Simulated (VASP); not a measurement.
# HoAuF4 (P6/mmm) in VASP: notebook, part 2 of 2

VASP 6.6.1.

### 4 Relaxation of cell and atoms, PBE

This run uses another cell than the first one, of 17.90 Å³/atom.

Input file INCAR:

```
ALGO = Normal ; EDIFF = 1E-7
EDIFFG = -0.08 ; ENCUT = 600
GGA = PE ; GGA_COMPAT = False
IBRION = 2 ; ISIF = 3
ISMEAR = 0 ; LASPH = True
LCHARG = False ; LMAXMIX = 6
LREAL = False ; LWAVE = False
NELM = 200 ; NELMIN = 4
NSW = 36 ; PREC = Accurate
SIGMA = 0.15
```

Input file KPOINTS:

```
k-points
0
Gamma
  3 3 2
```

Input file POSCAR:

```
HoAuF4
1.0
    4.4788631000      0.0000000000      0.0000000000
   -2.2394315500      3.8788092300      0.0000000000
    0.0000000000      0.0000000000      6.1836606800
Ho Au F
1 1 4
Direct
    0.0000000000      0.0000000000      0.5000000000
    0.0000000000      0.0000000000      0.0000000000
    0.3333333300      0.6666666700      0.5000000000
    0.6666666700      0.3333333300      0.5000000000
    0.0000000000      0.0000000000      0.7627860600
    0.0000000000      0.0000000000      0.2372139400
```

Started as:

```
> cat potpaw_PBE.64/Ho_3/POTCAR potpaw_PBE.64/Au/POTCAR potpaw_PBE.64/F/POTCAR > POTCAR
> mpirun -np 1 vasp_std > vasp.out
```

It took 3.7 min on 1 thread of Intel Xeon 6975P-C (Granite Rapids), shared host; peak memory 0.26 GiB.

The run converged. Its results:

```
Free energy                           : -31.8882 eV
Relaxed volume                        : 19.27 Å³/atom
Relaxed cell                          : a = 4.035 Å, b = 4.035 Å, c = 8.202 Å, α = 90.00°, β = 90.00°, γ = 120.00°
Space group after relaxing (to 0.1 Å) : P6/mmm (No. 191)
Pressure after relaxing               : -0.2 GPa
Largest force after relaxing          : 0.049 eV/Å
Band gap on the k mesh                : 2.71 eV (least direct gap 3.45 eV)
```

Forces on the atoms (eV/Å):
```
Ho   0.000  0.000  0.000
Au   0.000  0.000  0.000
F    0.000  0.000  0.000
F    0.000  0.000  0.000
F    0.000  0.000  0.049
F    0.000  0.000 -0.049
```

Stress tensor (GPa, compression positive):
```
-0.32  0.00  0.00
 0.00 -0.32  0.00
 0.00  0.00  0.15
```

Final structure:
```
Ho Au F
1.0
     4.03485    0.00000    0.00000
    -2.01742    3.49428    0.00000
     0.00000    0.00000    8.20199
Ho Au F
1 1 4
Cartesian
  0.0000 0.0000 4.1010
  0.0000 0.0000 0.0000
  0.0000 2.3295 4.1010
  2.0174 1.1648 4.1010
  0.0000 0.0000 6.2181
  0.0000 0.0000 1.9839
```

Levels at points of the mesh, in eV from the valence-band top:
```tsv
k point	band 22	band 23	band 24	band 25	band 26	band 27
(0.00, 0.00, 0.00)	-1.20	-0.74	-0.74	2.71	6.46	6.63
(0.00, 0.00, 0.50)	-1.20	-0.66	-0.66	3.42	5.30	6.56
```

Caveat: the k points lie up to 0.60 Å⁻¹ apart in the final cell; a cell axis changed by over 15 % at a fixed basis, so the end point is rough; spin-orbit coupling is left out, which moves the levels of the heavy elements; the 4f electrons are frozen in the core, so they carry no moment and show no levels; the relaxation stopped at a loose force limit of 0.08 eV/Å, so its end isn't a converged minimum.

### 5 Single point, PBE

Input file INCAR:

```
SYSTEM = HoAuF4
PREC = Accurate ; ENCUT = 600
EDIFF = 1E-6 ; ISMEAR = 0
SIGMA = 0.1 ; LREAL = .False.
LASPH = .True. ; NELM = 200
ALGO = Normal ; ISIF = 2
LWAVE = .False. ; LCHARG = .True.
GGA = PE ; LELF = .True.
LVHAR = .True. ; NBANDS = 33
GGA_COMPAT = .False. ; LMAXMIX = 6
```

Input file KPOINTS:

```
Automatic mesh
0
Gamma
  6 6 2
  0 0 0
```

Input file POSCAR:

```
HoAuF4
1.0
    4.0254694239      0.0000000000      0.0000000000
   -2.0127347120      3.4861587833      0.0000000000
    0.0000000000      0.0000000000      8.3382643774
Ho Au F
1 1 4
Direct
    0.0000000000      0.0000000000      0.5000000000
    0.0000000000      0.0000000000      0.0000000000
    0.3333333333      0.6666666667      0.5000000000
    0.6666666667      0.3333333333      0.5000000000
    0.0000000000      0.0000000000      0.7582238971
    0.0000000000      0.0000000000      0.2417761029
```

Potentials or basis: VASP PAW PBE potentials, release 64 (Ho_3, Au, F), 4f in core.

Started as:

```
> cat potpaw_PBE.64/Ho_3/POTCAR potpaw_PBE.64/Au/POTCAR potpaw_PBE.64/F/POTCAR > POTCAR
> mpirun -np 1 vasp_std > vasp.out
```

OUTCAR:

```text
SYSTEM = HoAuF4
   PREC = Accurate
   ENCUT = 600
   EDIFF = 1E-6
   ISMEAR = 0
   LREAL = .False.
   LASPH = .True.
   NELM = 200
   ISIF = 2
   GGA = PE

 ion  position               nearest neighbor table
   1  0.000  0.000  0.500-   5 2.15   6 2.15   3 2.32   4 2.32   4 2.32   3 2.32   4 2.32   3 2.32

   2  0.000  0.000  0.000-   5 2.02   6 2.02
   3  0.333  0.667  0.500-   1 2.32   1 2.32   1 2.32
   4  0.667  0.333  0.500-   1 2.32   1 2.32   1 2.32
   5  0.000  0.000  0.758-   2 2.02   1 2.15
   6  0.000  0.000  0.242-   2 2.02   1 2.15

  LATTYP: Found a hexagonal cell.
 ALAT       =     4.0254694239
 C/A-ratio  =     2.0713769003

  Lattice vectors:

 A1 = (   4.0254694239,   0.0000000000,   0.0000000000)
 A2 = (  -2.0127347120,   3.4861587833,   0.0000000000)
 A3 = (   0.0000000000,   0.0000000000,   8.3382643774)

Analysis of symmetry for initial positions (statically):
=====================================================================
 Subroutine PRICEL returns:
 Original cell was already a primitive cell.
[... 168 lines left out ...]

 val. band max:       -0.6381862890   @ k =   0.3333   0.3333   0.5000
 cond. band min:       1.8756317943   @ k =   0.0000   0.0000   0.0000
 fundamental gap:      2.5138180833
 Fermi energy:        -0.1473002528

 k-point     1 :       0.0000    0.0000    0.0000
  band No.  band energies     occupation
      1     -24.4141      2.00000
      2     -23.3921      2.00000
      3     -23.2872      2.00000
      4     -22.7354      2.00000
      5     -22.7354      2.00000
      6     -21.9743      2.00000
[... 493 lines left out ...]
     32       8.9381      0.00000
     33       9.5837      0.00000

------------------------ aborting loop because EDIFF is reached ----------------------------------------

  FORCE on cell =-STRESS in cart. coord.  units (eV):
  Direction    XX          YY          ZZ          XY          YZ          ZX
  --------------------------------------------------------------------------------------
  -------------------------------------------------------------------------------------
  Total        0.1664948      0.1664948      0.6532743     -0.0000000      0.0000000      0.0000000
  in kB        2.2796690      2.2796690      8.9447210     -0.0000000      0.0000000      0.0000000
  external PRESSURE =       4.5013530 kB  Pullay stress =       0.0000000 kB

 VOLUME and BASIS-vectors are now :
 -----------------------------------------------------------------------------
  energy-cutoff  :      600.00
  volume of cell :      117.01
      direct lattice vectors                 reciprocal lattice vectors
     4.025469424  0.000000000  0.000000000     0.248418233  0.143424334  0.000000000
    -2.012734712  3.486158783  0.000000000     0.000000000  0.286848667  0.000000000
     0.000000000  0.000000000  8.338264377     0.000000000  0.000000000  0.119929035

 POSITION                                       TOTAL-FORCE (eV/Angst)
 -----------------------------------------------------------------------------------
      0.00000      0.00000      4.16913         0.000000     -0.000000      0.000000
      0.00000      0.00000      0.00000         0.000000     -0.000000      0.000000
     -0.00000      2.32411      4.16913        -0.000000     -0.000000     -0.000000
      2.01273      1.16205      4.16913         0.000000      0.000000      0.000000
      0.00000      0.00000      6.32227         0.000000      0.000000      0.071484
      0.00000      0.00000      2.01599         0.000000     -0.000000     -0.071484
 -----------------------------------------------------------------------------------
    total drift:                                0.000000     -0.000000      0.000000

  FREE ENERGIE OF THE ION-ELECTRON SYSTEM (eV)
  ---------------------------------------------------
  free  energy   TOTEN  =       -32.1526504329 eV

  energy  without entropy=      -32.1526504329  energy(sigma->0) =      -32.15265043
```

OSZICAR:

```text
N       E                     dE             d eps       ncg     rms          rms(c)
DAV:   1     0.630258370881E+03    0.63026E+03   -0.23280E+04   948   0.155E+03
DAV:   2     0.325347517688E+02   -0.59772E+03   -0.56024E+03  1526   0.481E+02
DAV:   3    -0.343009128469E+02   -0.66836E+02   -0.65630E+02  1476   0.170E+02
DAV:   4    -0.356068162475E+02   -0.13059E+01   -0.12989E+01  1318   0.234E+01
DAV:   5    -0.356474727240E+02   -0.40656E-01   -0.40642E-01  1240   0.383E+00    0.288E+01
DAV:   6    -0.322721704604E+02    0.33753E+01   -0.12464E+01  1392   0.253E+01    0.214E+01
DAV:   7    -0.321922819956E+02    0.79888E-01   -0.56226E-01  1144   0.561E+00    0.109E+01
DAV:   8    -0.321577995966E+02    0.34482E-01   -0.11528E-01  1408   0.345E+00    0.990E-01
DAV:   9    -0.321558434808E+02    0.19561E-02   -0.24309E-02  1111   0.983E-01    0.318E-01
DAV:  10    -0.321537160564E+02    0.21274E-02   -0.21483E-03  1488   0.540E-01    0.145E-01
DAV:  11    -0.321527792830E+02    0.93677E-03   -0.14077E-03  1336   0.393E-01    0.806E-02
DAV:  12    -0.321526504389E+02    0.12884E-03   -0.51285E-04  1368   0.190E-01    0.396E-02
DAV:  13    -0.321526480632E+02    0.23757E-05   -0.74957E-05  1240   0.705E-02    0.824E-03
DAV:  14    -0.321526497104E+02   -0.16471E-05   -0.10367E-05  1272   0.214E-02    0.458E-03
DAV:  15    -0.321526504329E+02   -0.72248E-06   -0.58910E-07   688   0.560E-03
   1 F= -.32152650E+02 E0= -.32152650E+02  d E =-.601013E-13
```

stdout:

```text
POSCAR found type information on POSCAR HoAuF
 POSCAR found :  3 types and       6 ions
 scaLAPACK will be used
 LDA part: xc-table for (Slater+PW92), standard interpolation
 POSCAR, INCAR and KPOINTS ok, starting setup
 FFT: planning ... GRIDC
 FFT: planning ... GRID_SOFT
 FFT: planning ... GRID
 WAVECAR not read
 entering main loop
```

Run time: 55 s. Hardware: 1 thread of Intel Xeon 6975P-C (Granite Rapids), shared host; peak memory 0.28 GiB.

Results:

| Quantity | Value |
| --- | --- |
| Free energy | -32.1527 eV |
| Pressure | 0.5 GPa |
| Largest force | 0.071 eV/Å |
| Band gap on the k mesh | 2.51 eV (least direct gap 3.23 eV) |

Forces on the atoms (eV/Å):
```
Ho   0.000  0.000  0.000
Au   0.000  0.000  0.000
F    0.000  0.000  0.000
F    0.000  0.000  0.000
F    0.000  0.000  0.071
F    0.000  0.000 -0.071
```

Caveat: spin-orbit coupling is left out, which moves the levels of the heavy elements; the 4f electrons are frozen in the core, so they carry no moment and show no levels.

### 6 The runs side by side

```tsv
task	cell	k mesh	smearing	gap on the mesh (eV)	pressure (GPa)	largest force (eV/Å)
single point	a = 4.028, b = 4.028, c = 8.341 Å, angles 90.0, 90.0, 120.0°, 6 atoms, atomic positions A	6 × 6 × 4	gaussian 0.02 eV	2.51	0.4	0.09
relaxation of cell and atoms	relaxed from a = 3.467, b = 3.467, c = 7.560 Å, angles 90.0, 90.0, 120.0°, 6 atoms, atomic positions B	4 × 4 × 2	gaussian 0.15 eV	0.40	0.6	0.06
relaxation of cell and atoms	relaxed from a = 4.479, b = 4.479, c = 6.184 Å, angles 90.0, 90.0, 120.0°, 6 atoms, atomic positions C	3 × 3 × 2	gaussian 0.15 eV	2.71	-0.2	0.05
single point	a = 4.025, b = 4.025, c = 8.338 Å, angles 90.0, 90.0, 120.0°, 6 atoms, atomic positions D	6 × 6 × 2	gaussian 0.1 eV	2.51	0.5	0.07
```

Alike in all rows: level PBE; potentials or basis VASP PAW PBE potentials, release 64 (Ho_3, Au, F), 4f in core; no spin polarisation; cutoff (eV) 600.

Caveats: some runs use coarse meshes; spin-orbit coupling is left out, which moves the levels of the heavy elements; the 4f electrons are frozen in the core, so they carry no moment and show no levels; a cell axis changed by over 15 % at a fixed basis, so the end point is rough (at least some runs); the relaxation stopped at a loose force limit of 0.08 eV/Å, so its end isn't a converged minimum (at least some runs).

Absolute energies hang on the potentials; compare differences alone.
